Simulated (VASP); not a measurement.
# Pd in VASP: single point with PBE

Aim: the single point of Pd with PBE.

Everything below comes from runs of VASP 6.6.1. Logs are shortened: lines on timing, memory, paths and dates and some standing lists are left out, and cuts for length are marked.

## Step 1: The cell of the first run

The cell holds a single atom in a box, 1 atom: a = 14.000 Å, b = 14.400 Å, c = 14.800 Å, α = 90.00°, β = 90.00°, γ = 90.00°.

## Step 2: Single point, PBE, collinear spin

File INCAR:

```
ALGO = Normal ; EDIFF = 1E-6
ENCUT = 400 ; GGA = PE
GGA_COMPAT = False ; ISIF = 2
ISMEAR = -1 ; ISPIN = 2
ISYM = 0 ; LASPH = True
LCHARG = False ; LMAXMIX = 4
LORBIT = 11 ; LREAL = False
LWAVE = False ; MAGMOM = 2
NBANDS = 15 ; NELM = 200
PREC = Accurate ; SIGMA = 0.01
```

File KPOINTS:

```
k-points
0
Gamma
  1 1 1
```

File POSCAR:

```
Pd
1.0
   14.0000000000      0.0000000000      0.0000000000
    0.0000000000     14.4000000000      0.0000000000
    0.0000000000      0.0000000000     14.8000000000
Pd
1
Direct
    0.5000000000      0.5000000000      0.5000000000
```

Potentials or basis: VASP PAW PBE potentials, release 64 (Pd).

The run is started by

```console
$ cat potpaw_PBE.64/Pd/POTCAR > POTCAR
$ mpirun -np 1 vasp_gam > vasp.out
```

OUTCAR:

```text
EDIFF = 1E-6
   ENCUT = 400
   GGA = PE
   ISIF = 2
   ISMEAR = -1
   ISPIN = 2
   ISYM = 0
   LASPH = True
   LORBIT = 11
   LREAL = False
   NELM = 200
   PREC = Accurate

 ion  position               nearest neighbor table
   1  0.500  0.500  0.500-

IMPORTANT INFORMATION: All symmetrisations will be switched off!
NOSYMM: (Re-)initialisation of all symmetry stuff for point group C_1.

----------------------------------------------------------------------------------------

                                     Primitive cell

  volume of cell :    2983.6800

  direct lattice vectors                    reciprocal lattice vectors
    14.000000000  0.000000000  0.000000000     0.071428571  0.000000000  0.000000000
     0.000000000 14.400000000  0.000000000     0.000000000  0.069444444  0.000000000
     0.000000000  0.000000000 14.800000000     0.000000000  0.000000000  0.067567568

  length of vectors
    14.000000000 14.400000000 14.800000000     0.071428571  0.069444444  0.067567568

  position of ions in fractional coordinates (direct lattice)
     0.500000000  0.500000000  0.500000000

  ion indices of the primitive-cell ions
   primitive index   ion index
                 1           1

----------------------------------------------------------------------------------------

 KPOINTS: k-points

Automatic generation of k-mesh.
 Grid dimensions read from file:
 generate k-points for:    1    1    1

 Generating k-lattice:

  Cartesian coordinates                     Fractional coordinates (reciprocal lattice)
     0.071428571  0.000000000  0.000000000     1.000000000  0.000000000  0.000000000
     0.000000000  0.069444444  0.000000000     0.000000000  1.000000000  0.000000000
     0.000000000  0.000000000  0.067567568     0.000000000  0.000000000  1.000000000

  Length of vectors
     0.071428571  0.069444444  0.067567568

  Shift w.r.t. Gamma in fractional coordinates (k-lattice)
     0.000000000  0.000000000  0.000000000

 Subroutine IBZKPT returns following result:
 ===========================================

 Found      1 irreducible k-points:

 Following reciprocal coordinates:
            Coordinates               Weight
  0.000000  0.000000  0.000000      1.000000
   k-points           NKPTS =      1   k-points in BZ     NKDIM =      1   number of bands    NBANDS=     15
   number of dos      NEDOS =    301   number of ions     NIONS =      1
   total plane-waves  NPLWV = 903168
   dimension x,y,z NGX =    96 NGY =   96 NGZ =   98
   dimension x,y,z NGXF=   192 NGYF=  192 NGZF=  196
   ions per type =               1
   NGX,Y,Z   is equivalent  to a cutoff of  11.40, 11.08, 11.01 a.u.
   NGXF,Y,Z  is equivalent  to a cutoff of  22.80, 22.17, 22.02 a.u.
 SYSTEM =  unknown system
   PREC   = accura    normal or accurate (medium, high low for compatibility)
   ISTART =      0    job   : 0-new  1-cont  2-samecut
   ICHARG =      2    charge: 1-file 2-atom 10-const
   ISPIN  =      2    spin polarized calculation?
   LNONCOLLINEAR =      F non collinear calculations
   LSORBIT =      F    spin-orbit coupling
   LASPH  =      T    aspherical Exc in radial PAW
   ENCUT  =  400.0 eV  29.40 Ry    5.42 a.u.  22.83 23.48 24.14*2*pi/ulx,y,z
   NELM   =    200;   NELMIN=  2; NELMDL= -5     # of ELM steps
   EDIFF  = 0.1E-05   stopping-criterion for ELM
   LREAL  =      F    real-space projection
   EDIFFG = 0.1E-04   stopping-criterion for IOM
   NSW    =      0    number of steps for IOM
   IBRION =     -1    ionic relax: 0-MD 1-quasi-New 2-CG
   NFREE  =      0    steps in history (QN), initial steepest desc. (CG)
   ISIF   =      2    stress and relaxation
   ISYM   =      0    0-nonsym 1-usesym 2-fastsym
   POTIM  = 0.5000    time-step for ionic-motion
   TEBEG  =    0.0;   TEEND  =   0.0 temperature during run
   PSTRESS=    0.0 pullay stress
   NELECT =      10.0000    total number of electrons
   NUPDOWN=      -1.0000    fix difference up-down
   EMIN   =  10.00;   EMAX   =-10.00  energy-range for DOS
   EFERMI =   0.00;   METHOD = LEGACY
   ISMEAR =    -1;   SIGMA  =   0.01  broadening in eV -4-tet -1-fermi 0-gaus
   EFERMI_NEDOS =   21; number of points for ismear=-14 and -15
   IALGO  =     38    algorithm
   IMIX   =      4    mixing-type and parameters
     AMIX     =   0.40;   BMIX     =  1.00
     AMIX_MAG =   1.60;   BMIX_MAG =  1.00
  volume/ion in A,a.u.               =    2983.68     20134.87
  Fermi-wavevector in a.u.,A,eV,Ry     =   0.244995  0.462974  0.816657  0.060023
  Thomas-Fermi vector in A             =   1.055438
   LORBIT       =     11    0 simple, 1 ext, 2 COOP (PROOUT), +10 PAW based schemes
   GGA     = PE    functional components
   LHFCALC =     F    Hartree Fock is set to
   AEXX    =    0.0000 exact exchange contribution
   IVDW    =     0    specifies the selected vdW correction
   LEPSILON=     F    determine dielectric tensor
   LRPA    =     F    only Hartree local field effects (RPA)
 spin polarized calculation
  energy-cutoff  :      400.00
  volume of cell :     2983.68
 maximum number of plane-waves:     27122
 NGX is ok and might be reduce to    90

 number of electron      10.0000000 magnetization      -0.0000714

 number of electron      10.0000000 magnetization       0.0000243

 Free energy of the ion-electron system (eV)
  ---------------------------------------------------
  ext. energy  EPLUGINS =         0.00000000
  ---------------------------------------------------
  free energy    TOTEN  =        -1.47440443 eV

  energy without entropy =       -1.47440443  energy(sigma->0) =       -1.47440443

 E-fermi :  -3.6983     XC(G=0):  -0.3105

 val. band max:       -3.9512821608   @ k =   0.0000   0.0000   0.0000
 cond. band min:      -3.2787235804   @ k =   0.0000   0.0000   0.0000
 fundamental gap:      0.6725585804
 Fermi energy:        -3.6983250339

 spin component 1

 k-point     1 :       0.0000    0.0000    0.0000
  band No.  band energies     occupation
      1      -3.9544      1.00000
      2      -3.9540      1.00000
      3      -3.9531      1.00000
      4      -3.9514      1.00000
      5      -3.9513      1.00000
      6      -3.2787      0.00000
      7      -0.2318      0.00000
      8      -0.2285      0.00000
      9      -0.2250      0.00000
     10       0.0162      0.00000
     11       0.6729      0.00000
     12       0.7177      0.00000
     13       0.8063      0.00000
     14       0.8569      0.00000
     15       0.8905      0.00000
 Fermi energy:        -3.6983250339

 spin component 2

 k-point     1 :       0.0000    0.0000    0.0000
  band No.  band energies     occupation
      1      -3.9543      1.00000
      2      -3.9542      1.00000
      3      -3.9526      1.00000
      4      -3.9516      1.00000
      5      -3.9513      1.00000
      6      -3.2787      0.00000
      7      -0.2360      0.00000
      8      -0.2295      0.00000
      9      -0.2212      0.00000
     10       0.0150      0.00000
     11       0.6404      0.00000
     12       0.6850      0.00000
     13       0.8650      0.00000
     14       0.8760      0.00000
     15       0.9077      0.00000

------------------------ aborting loop because EDIFF is reached ----------------------------------------

  FORCE on cell =-STRESS in cart. coord.  units (eV):
  Direction    XX          YY          ZZ          XY          YZ          ZX
  --------------------------------------------------------------------------------------
  -------------------------------------------------------------------------------------
  Total       -0.0633395     -0.0640491     -0.0639058     -0.0000079      0.0000016      0.0000051
  in kB       -0.0340121     -0.0343931     -0.0343162     -0.0000042      0.0000009      0.0000028
  external PRESSURE =      -0.0342404 kB  Pullay stress =       0.0000000 kB

 VOLUME and BASIS-vectors are now :
 -----------------------------------------------------------------------------
  energy-cutoff  :      400.00
  volume of cell :     2983.68
      direct lattice vectors                 reciprocal lattice vectors
    14.000000000  0.000000000  0.000000000     0.071428571  0.000000000  0.000000000
     0.000000000 14.400000000  0.000000000     0.000000000  0.069444444  0.000000000
     0.000000000  0.000000000 14.800000000     0.000000000  0.000000000  0.067567568

 POSITION                                       TOTAL-FORCE (eV/Angst)
 -----------------------------------------------------------------------------------
      7.00000      7.20000      7.40000         0.000000      0.000000      0.000000
 -----------------------------------------------------------------------------------
    total drift:                                0.000000      0.000000      0.000000

  FREE ENERGIE OF THE ION-ELECTRON SYSTEM (eV)
  ---------------------------------------------------
  free  energy   TOTEN  =        -1.4744044286 eV

  energy  without entropy=       -1.4744044286  energy(sigma->0) =       -1.47440443

 total charge

# of ion       s       p       d       tot
------------------------------------------
    1        0.000   0.000   9.173   9.173

 magnetization (x)

# of ion       s       p       d       tot
------------------------------------------
    1       -0.000   0.000  -0.000  -0.000
```

Wall time 8.5 min (1 thread of Intel Xeon 8481C, shared host); peak memory 1.9 GiB.

What came out:

| Quantity | Value |
| --- | --- |
| Free energy | -1.4744 eV |
| Pressure | 0.0 GPa |
| Band gap on the k mesh | 0.67 eV |
| Net moment | 0.00 μB per cell |
| Valence electrons inside the program's atomic spheres | Pd 9.17 |

Levels at points of the mesh, in eV from the valence-band top:
Spin up:
| k point | band 1 | band 2 | band 3 | band 4 | band 5 | band 6 | band 7 | band 8 | band 9 | band 10 |
| --- | --- | --- | --- | --- | --- | --- | --- | --- | --- | --- |
| (0.00, 0.00, 0.00) | 0.00 | 0.00 | 0.00 | 0.00 | 0.00 | 0.67 | 3.72 | 3.72 | 3.73 | 3.97 |
Spin down:
```csv
k point,band 3,band 4,band 5,band 6,band 7,band 8
"(0.00, 0.00, 0.00)",0.00,0.00,0.00,0.67,3.72,3.72
```
